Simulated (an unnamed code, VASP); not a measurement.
# One calculation of Ni, two programs

File POSCAR:

```
Ni
1.0
    0.0000000000      1.7609412349      1.7609412349
    1.7609412349      0.0000000000      1.7609412349
    1.7609412349      1.7609412349      0.0000000000
Ni
1
Direct
    0.0000000000      0.0000000000      0.0000000000
```

The input INCAR.step1:

```
PREC = Accurate
ENCUT = 520
ISMEAR = -1
SIGMA = 0.05
LREAL = False
LASPH = True
NELM = 150
ISPIN = 2
MAGMOM = 0.807
LMAXMIX = 4
NBANDS = 15
GGA = PE
ALGO = Normal
EDIFF = 1E-4
LWAVE = True
LCHARG = False
```

Contents of INCAR.step2:

```
PREC = Accurate
ENCUT = 520
EDIFF = 1E-6
ISMEAR = -1
SIGMA = 0.05
LREAL = False
LASPH = True
NELM = 150
ALGO = Normal
ISIF = 2
LWAVE = False
LCHARG = False
ISPIN = 2
MAGMOM = 0.807
LORBIT = 11
LMAXMIX = 4
METAGGA = R2SCAN
LMIXTAU = True
NBANDS = 15
ISTART = 1
```

File KPOINTS:

```
regular mesh
0
Gamma
  25 25 25
```

Input for the unnamed code:

```yaml
crystal:
  lattice:
    - [0.0, 1.7609412349, 1.7609412349]
    - [1.7609412349, 0.0, 1.7609412349]
    - [1.7609412349, 1.7609412349, 0.0]
  atoms:
    - { symbol: Ni, position: [0.0, 0.0, 0.0], spin: 0.807 }
hamiltonian:
  xc: r2scan
  pseudopotentials:
    kind: paw
    paw:
      Ni: "pseudopotentials/Ni.paw"
basis:
  ecutwfc: 500
  fft_grid_basis: typed
kpoints:
  mp_grid: { grid: [25, 25, 25], shift: [0, 0, 0] }
magnetization:
  spin_polarized: true
scf:
  occupations: { method: fermi_dirac, width: 0.05 }
output:
  stress: true
```

Alike in both runs: task single point; functional r2SCAN; k mesh 25 × 25 × 25; occupations fermi-dirac, width 0.05 eV; collinear spin.

|  | VASP | unnamed code |
| --- | --- | --- |
| version | VASP 6.6.1 | unnamed code |
| potentials or method | VASP PAW PBE potentials, release 64 (Ni) | plane waves (500 eV) with PAW, scalar-relativistic |
| plane-wave cutoff (eV) | 520 | 500 |
| valence electrons in the cell | 10 | 18 |

The unnamed code gave:

* pressure (GPa): -7.5
* net moment per atom (μB): 0.75
* size of the moment on the site where the two differ most (μB): 0.82

Estimate VASP's values.

pressure (GPa): -7.1; net moment per atom (μB): 0.74; size of the moment on the site where the two differ most (μB): 0.76.

VASP's potentials were made for PBE, not for r2SCAN. Site moments also hang on the region over which each program counts them. VASP's potentials hold 10 valence electrons a cell and the unnamed code's 18, so a difference there can come from the potentials and not from the codes. The unnamed code's warnings: stability check not made.
